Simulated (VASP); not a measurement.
# MgS (Imm2) in VASP: a series of runs

MgS is run at these levels: LDA; tasks: single point.

Everything below comes from runs of VASP 6.6.1. Logs are shortened: lines on timing, memory, paths and dates and some standing lists are left out, and cuts for length are marked.

## Step 1: The cell of the first run

The typed cell holds 4 atoms: a = 3.959 Å, b = 5.599 Å, c = 3.952 Å, α = 90.00°, β = 90.00°, γ = 90.00°.

## Step 2: Single point, LDA

INCAR reads:

```
  ALGO = Normal
  EDIFF = 1E-6
  ENCUT = 600
  GGA = CA
  GGA_COMPAT = False
  ISIF = 2
  ISMEAR = 0
  LASPH = True
  LCHARG = False
  LREAL = False
  LWAVE = False
  NBANDS = 16
  NELM = 120
  PREC = Accurate
  SIGMA = 0.02
```

KPOINTS reads:

```
k-points
0
Gamma
  6 4 6
```

POSCAR reads:

```
MgS
1.0
    3.9588256747      0.0000000000      0.0000000000
    0.0000000000      5.5986249603      0.0000000000
    0.0000000000      0.0000000000      3.9523681409
Mg S
2 2
Direct
    0.0000000000     -0.0001615703      0.0000000000
    0.5000000000      0.4998384297      0.5000000000
    0.0000000000      0.2501615703      0.5000000000
    0.5000000000      0.7501615703      0.0000000000
```

Potentials or basis: VASP PAW LDA potentials, release 64 (Mg, S).

The run is started by

```sh
$ cat potpaw_LDA.64/Mg/POTCAR potpaw_LDA.64/S/POTCAR > POTCAR
$ mpirun -np 1 vasp_std > vasp.out
```

OUTCAR:

```text
EDIFF = 1E-6
   ENCUT = 600
   GGA = CA
   ISIF = 2
   ISMEAR = 0
   LASPH = True
   LREAL = False
   NELM = 120
   PREC = Accurate

 ion  position               nearest neighbor table
   1  0.000  1.000  0.000-   3 2.42   3 2.42   4 2.42   4 2.42
   2  0.500  0.500  0.500-   4 2.42   4 2.42   3 2.42   3 2.42
   3  0.000  0.250  0.500-   1 2.42   1 2.42   2 2.42   2 2.42
   4  0.500  0.750  0.000-   2 2.42   2 2.42   1 2.42   1 2.42

  LATTYP: Found a simple orthorhombic cell.
 ALAT       =     3.9523681409
 B/A-ratio  =     1.0016338391
 C/A-ratio  =     1.4165241599

  Lattice vectors:

 A1 = (   0.0000000000,   0.0000000000,   3.9523681409)
 A2 = (   3.9588256747,   0.0000000000,   0.0000000000)
 A3 = (   0.0000000000,   5.5986249603,   0.0000000000)

Analysis of symmetry for initial positions (statically):
=====================================================================
 Subroutine PRICEL returns following result:

  LATTYP: Found a body centered orthorhombic cell.
 ALAT       =     3.9523681409
 B/A-ratio  =     1.0016338391
 C/A-ratio  =     1.4165241599

  Lattice vectors:

 A1 = (  -1.9794128373,  -2.7993124802,  -1.9761840704)
 A2 = (   1.9794128373,  -2.7993124801,   1.9761840704)
 A3 = (  -1.9794128373,   2.7993124801,   1.9761840704)

   2 primitive cells build up your supercell.

 Routine SETGRP: Setting up the symmetry group for a
 simple orthorhombic supercell.

 Subroutine GETGRP returns: Found  4 space group operations
 (whereof  4 operations were pure point group operations)
 out of a pool of  8 trial point group operations.

The static configuration has the point symmetry C_2v.

Analysis of symmetry for dynamics (positions and initial velocities):
=====================================================================
 Subroutine PRICEL returns following result:

  LATTYP: Found a body centered orthorhombic cell.
 ALAT       =     3.9523681409
 B/A-ratio  =     1.0016338391
 C/A-ratio  =     1.4165241599

  Lattice vectors:

 A1 = (  -1.9794128373,  -2.7993124802,  -1.9761840704)
 A2 = (   1.9794128373,  -2.7993124801,   1.9761840704)
 A3 = (  -1.9794128373,   2.7993124801,   1.9761840704)

   2 primitive cells build up your supercell.

 Routine SETGRP: Setting up the symmetry group for a
 simple orthorhombic supercell.

 Subroutine GETGRP returns: Found  4 space group operations
 (whereof  4 operations were pure point group operations)
 out of a pool of  8 trial point group operations.

The dynamic configuration has the point symmetry C_2v.

 Subroutine INISYM returns: Found  4 space group operations
 (whereof  4 operations are pure point group operations),
 and found     2 'primitive' translations

----------------------------------------------------------------------------------------

                                     Primitive cell

  volume of cell :      43.8001

  direct lattice vectors                    reciprocal lattice vectors
    -1.979412837 -2.799312480 -1.976184070    -0.252600160 -0.178615286  0.000000000
     1.979412837 -2.799312480  1.976184070     0.000000000 -0.178615286  0.253012868
    -1.979412837  2.799312480  1.976184070    -0.252600160  0.000000000  0.253012868

  length of vectors
     3.957212279  3.957212279  3.957212279     0.309370751  0.309707817  0.357522520

  position of ions in fractional coordinates (direct lattice)
     0.000161570  0.000161570  0.000000000
     0.749838430  0.249838430  0.500000000

  ion indices of the primitive-cell ions
   primitive index   ion index
                 1           1
                 2           4

----------------------------------------------------------------------------------------

 KPOINTS: k-points

Automatic generation of k-mesh.
 Grid dimensions read from file:
 generate k-points for:    6    4    6

 Generating k-lattice:

  Cartesian coordinates                     Fractional coordinates (reciprocal lattice)
     0.042100027  0.000000000  0.000000000     0.166666667  0.000000000  0.000000000
     0.000000000  0.044653822  0.000000000     0.000000000  0.250000000  0.000000000
     0.000000000  0.000000000  0.042168811     0.000000000  0.000000000  0.166666667

  Length of vectors
     0.042100027  0.044653822  0.042168811

  Shift w.r.t. Gamma in fractional coordinates (k-lattice)
     0.000000000  0.000000000  0.000000000

 Subroutine IBZKPT returns following result:
 ===========================================

 Found     48 irreducible k-points:

 Following reciprocal coordinates:
            Coordinates               Weight
  0.000000  0.000000  0.000000      1.000000
  0.166667  0.000000  0.000000      2.000000
  0.333333  0.000000  0.000000      2.000000
  0.500000  0.000000  0.000000      1.000000
  0.000000  0.250000  0.000000      2.000000
  0.166667  0.250000  0.000000      4.000000
[... 16 lines left out ...]
  0.333333  0.500000  0.166667      4.000000
  0.500000  0.500000  0.166667      2.000000
 [... further k-points ...]
   k-points           NKPTS =     48   k-points in BZ     NKDIM =     48   number of bands    NBANDS=     16
   number of dos      NEDOS =    301   number of ions     NIONS =      4
   total plane-waves  NPLWV =  49152
   dimension x,y,z NGX =    32 NGY =   48 NGZ =   32
   dimension x,y,z NGXF=    64 NGYF=   96 NGZF=   64
   ions per type =               2   2
   NGX,Y,Z   is equivalent  to a cutoff of  13.44, 14.25, 13.46 a.u.
   NGXF,Y,Z  is equivalent  to a cutoff of  26.88, 28.51, 26.92 a.u.
 SYSTEM =  unknown system
   PREC   = accura    normal or accurate (medium, high low for compatibility)
   ISTART =      0    job   : 0-new  1-cont  2-samecut
   ICHARG =      2    charge: 1-file 2-atom 10-const
   ISPIN  =      1    spin polarized calculation?
   LNONCOLLINEAR =      F non collinear calculations
   LSORBIT =      F    spin-orbit coupling
   LASPH  =      T    aspherical Exc in radial PAW
   ENCUT  =  600.0 eV  44.10 Ry    6.64 a.u.   7.91 11.18  7.89*2*pi/ulx,y,z
   NELM   =    120;   NELMIN=  2; NELMDL= -5     # of ELM steps
   EDIFF  = 0.1E-05   stopping-criterion for ELM
   LREAL  =      F    real-space projection
   EDIFFG = 0.1E-04   stopping-criterion for IOM
   NSW    =      0    number of steps for IOM
   IBRION =     -1    ionic relax: 0-MD 1-quasi-New 2-CG
   NFREE  =      0    steps in history (QN), initial steepest desc. (CG)
   ISIF   =      2    stress and relaxation
   ISYM   =      2    0-nonsym 1-usesym 2-fastsym
   POTIM  = 0.5000    time-step for ionic-motion
   TEBEG  =    0.0;   TEEND  =   0.0 temperature during run
   PSTRESS=    0.0 pullay stress
   NELECT =      16.0000    total number of electrons
   NUPDOWN=      -1.0000    fix difference up-down
   EMIN   =  10.00;   EMAX   =-10.00  energy-range for DOS
   EFERMI =   0.00;   METHOD = LEGACY
   ISMEAR =     0;   SIGMA  =   0.02  broadening in eV -4-tet -1-fermi 0-gaus
   EFERMI_NEDOS =   21; number of points for ismear=-14 and -15
   IALGO  =     38    algorithm
   IMIX   =      4    mixing-type and parameters
     AMIX     =   0.40;   BMIX     =  1.00
     AMIX_MAG =   1.60;   BMIX_MAG =  1.00
  volume/ion in A,a.u.               =      21.90       147.79
  Fermi-wavevector in a.u.,A,eV,Ry     =   0.928852  1.755275 11.738640  0.862766
  Thomas-Fermi vector in A             =   2.055072
   LORBIT       =      0    0 simple, 1 ext, 2 COOP (PROOUT), +10 PAW based schemes
   GGA     = CA    functional components
   LHFCALC =     F    Hartree Fock is set to
   AEXX    =    0.0000 exact exchange contribution
   IVDW    =     0    specifies the selected vdW correction
   LEPSILON=     F    determine dielectric tensor
   LRPA    =     F    only Hartree local field effects (RPA)
 non-spin polarized calculation
 Gauss-broadening in eV      SIGMA  =   0.02
  energy-cutoff  :      600.00
  volume of cell :       87.60
 maximum number of plane-waves:      2950
 NGX is ok and might be reduce to    32

 number of electron      16.0000004 magnetization

 Free energy of the ion-electron system (eV)
  ---------------------------------------------------
  ext. energy  EPLUGINS =         0.00000000
  ---------------------------------------------------
  free energy    TOTEN  =       -18.78716558 eV

  energy without entropy =      -18.78716558  energy(sigma->0) =      -18.78716558

 E-fermi :   1.2553     XC(G=0):  -8.8963

 val. band max:        1.1269198083   @ k =   0.0000   0.0000   0.0000
 cond. band min:       4.4929822592   @ k =   0.0000   0.0000   0.0000
 fundamental gap:      3.3660624509
 Fermi energy:         1.2553199339

 k-point     1 :       0.0000    0.0000    0.0000
  band No.  band energies     occupation
      1     -10.2371      2.00000
      2      -9.2360      2.00000
      3      -1.8679      2.00000
      4       0.0158      2.00000
      5       0.0306      2.00000
      6       1.1168      2.00000
[... 8 lines left out ...]
     15      11.9283      0.00000
     16      11.9424      0.00000

 k-point     2 :       0.1667    0.0000    0.0000
  band No.  band energies     occupation
      1     -10.1242      2.00000
      2      -9.2360      2.00000
      3      -1.6991      2.00000
      4      -0.5180      2.00000
      5       0.1385      2.00000
      6       0.3390      2.00000
[... 8 lines left out ...]
     15      11.0226      0.00000
     16      11.4202      0.00000

 k-point     3 :       0.3333    0.0000    0.0000
  band No.  band energies     occupation
      1      -9.8334      2.00000
      2      -9.2935      2.00000
      3      -1.4326      2.00000
      4      -1.0205      2.00000
      5      -0.8083      2.00000
      6       0.3775      2.00000
[... 8 lines left out ...]
     15      10.0535      0.00000
     16      10.3159      0.00000
[... 362 lines left out ...]
 k-point    23 :       0.3333    0.5000    0.1667
  band No.  band energies     occupation
      1      -9.4972      2.00000
      2      -9.4972      2.00000
      3      -1.7356      2.00000
      4      -1.7356      2.00000
      5      -0.0089      2.00000
      6      -0.0089      2.00000
[... 8 lines left out ...]
     15       9.5708      0.00000
     16       9.5708      0.00000

 k-point    24 :       0.5000    0.5000    0.1667
  band No.  band energies     occupation
      1      -9.4205      2.00000
      2      -9.4205      2.00000
      3      -2.0427      2.00000
      4      -2.0427      2.00000
      5       0.2051      2.00000
      6       0.2051      2.00000
[... 8 lines left out ...]
     15      10.0791      0.00000
     16      10.0791      0.00000

 [... further k-points ...]

------------------------ aborting loop because EDIFF is reached ----------------------------------------

  FORCE on cell =-STRESS in cart. coord.  units (eV):
  Direction    XX          YY          ZZ          XY          YZ          ZX
  --------------------------------------------------------------------------------------
  -------------------------------------------------------------------------------------
  Total       -0.2311840     -0.2191400     -0.1793969      0.0000000      0.0000000      0.0000000
  in kB       -4.2282757     -4.0079944     -3.2811070      0.0000000      0.0000000      0.0000000
  external PRESSURE =      -3.8391257 kB  Pullay stress =       0.0000000 kB

 VOLUME and BASIS-vectors are now :
 -----------------------------------------------------------------------------
  energy-cutoff  :      600.00
  volume of cell :       87.60
      direct lattice vectors                 reciprocal lattice vectors
     3.958825675  0.000000000  0.000000000     0.252600160  0.000000000  0.000000000
     0.000000000  5.598624960  0.000000000     0.000000000  0.178615286  0.000000000
     0.000000000  0.000000000  3.952368141     0.000000000  0.000000000  0.253012868

 POSITION                                       TOTAL-FORCE (eV/Angst)
 -----------------------------------------------------------------------------------
      0.00000      5.59772      0.00000        -0.000000     -0.000090     -0.000000
      1.97941      2.79841      1.97618        -0.000000     -0.000090     -0.000000
      0.00000      1.40056      1.97618         0.000000      0.000090      0.000000
      1.97941      4.19987      0.00000         0.000000      0.000090      0.000000
 -----------------------------------------------------------------------------------
    total drift:                                0.000000     -0.000049     -0.000000

  FREE ENERGIE OF THE ION-ELECTRON SYSTEM (eV)
  ---------------------------------------------------
  free  energy   TOTEN  =       -18.7871655829 eV

  energy  without entropy=      -18.7871655829  energy(sigma->0) =      -18.78716558
```

It took 72 s on 1 thread of Intel Xeon (Emerald Rapids), shared host; peak memory 0.22 GiB.

What came out:

```
Free energy            : -18.7872 eV
Pressure               : -0.4 GPa
Band gap on the k mesh : 3.37 eV
```

Levels at points of the mesh, in eV from the valence-band top:
```csv
k point,band 6,band 7,band 8,band 9,band 10,band 11
"(0.00, 0.00, 0.00)",-0.01,-0.01,0.00,3.37,3.62,5.47
"(0.50, 0.00, 0.00)",-1.51,-0.37,-0.37,6.25,6.25,6.77
"(0.00, 0.50, 0.00)",-0.62,-0.61,-0.61,5.03,5.03,6.40
"(0.50, 0.50, 0.00)",-0.35,-0.34,-0.34,4.99,4.99,7.50
"(0.00, 0.00, 0.50)",-1.51,-0.38,-0.38,6.24,6.24,6.77
"(0.50, 0.00, 0.50)",-1.11,-1.11,-1.11,3.62,3.62,5.47
"(0.00, 0.50, 0.50)",-0.35,-0.35,-0.35,4.99,4.99,7.50
"(0.50, 0.50, 0.50)",-1.98,-1.44,-1.44,5.36,5.36,7.96
```

## Step 3: Single point, LDA

INCAR reads:

```
  PREC = Accurate
  ENCUT = 600
  EDIFF = 1E-6
  ISMEAR = 0
  SIGMA = 0.1
  LREAL = False
  LASPH = True
  NELM = 120
  ALGO = Normal
  ISIF = 2
  LWAVE = False
  LCHARG = False
  GGA = CA
  NBANDS = 16
  GGA_COMPAT = False
```

KPOINTS reads:

```
regular mesh
0
Gamma
  4 4 4
```

POSCAR reads:

```
MgS
1.0
    3.9588256747      0.0000000000      0.0000000000
    0.0000000000      5.5986249603      0.0000000000
    0.0000000000      0.0000000000      3.9514298678
Mg S
2 2
Direct
    0.0000000000      0.0000000000      0.0000000000
    0.5000000000      0.5000000000      0.5000000000
    0.0000000000      0.2500000000      0.5000000000
    0.5000000000      0.7500000000      0.0000000000
```

Potentials or basis: VASP PAW LDA potentials, release 64 (Mg, S).

The run is started by

```sh
$ cat potpaw_LDA.64/Mg/POTCAR potpaw_LDA.64/S/POTCAR > POTCAR
$ mpirun -np 1 vasp_std > vasp.out
```

Run time: 23 s. Hardware: 1 thread of Intel Xeon (Emerald Rapids), shared host; peak memory 0.2 GiB.

It converged, with:

| Quantity | Value |
| --- | --- |
| Free energy | -18.7757 eV |
| Pressure | -0.3 GPa |
| Largest force | 0.013 eV/Å |
| Band gap on the k mesh | 3.37 eV |

Forces on the atoms (eV/Å):
```
Mg   0.000 -0.013  0.000
Mg   0.000 -0.013  0.000
S    0.000  0.013  0.000
S    0.000  0.013  0.000
```

Stress tensor (GPa, compression positive):
```
-0.38  0.00  0.00
 0.00 -0.46  0.00
 0.00  0.00 -0.17
```

Levels at points of the mesh, in eV from the valence-band top:
| k point | band 4 | band 5 | band 6 | band 7 | band 8 | band 9 | band 10 | band 11 | band 12 | band 13 |
| --- | --- | --- | --- | --- | --- | --- | --- | --- | --- | --- |
| (0.00, 0.00, 0.00) | -1.11 | -1.10 | -0.01 | -0.01 | 0.00 | 3.37 | 3.62 | 5.47 | 7.84 | 7.85 |
| (0.50, 0.00, 0.00) | -2.58 | -1.51 | -1.51 | -0.37 | -0.37 | 6.24 | 6.24 | 6.77 | 6.77 | 7.91 |
| (0.00, 0.50, 0.00) | -1.86 | -0.62 | -0.62 | -0.61 | -0.61 | 5.03 | 5.03 | 6.40 | 6.40 | 8.33 |
| (0.50, 0.50, 0.00) | -3.34 | -0.35 | -0.35 | -0.34 | -0.34 | 4.99 | 4.99 | 7.50 | 7.50 | 7.52 |
| (0.00, 0.00, 0.50) | -2.59 | -1.51 | -1.51 | -0.37 | -0.37 | 6.24 | 6.24 | 6.77 | 6.77 | 7.91 |
| (0.50, 0.00, 0.50) | -2.99 | -1.11 | -1.11 | -1.11 | -1.11 | 3.62 | 3.62 | 5.47 | 5.47 | 11.23 |
| (0.00, 0.50, 0.50) | -3.34 | -0.35 | -0.35 | -0.35 | -0.35 | 4.99 | 4.99 | 7.50 | 7.50 | 7.50 |
| (0.50, 0.50, 0.50) | -2.43 | -1.98 | -1.98 | -1.44 | -1.44 | 5.36 | 5.36 | 7.96 | 7.96 | 8.05 |

A k mesh can miss the band edges.
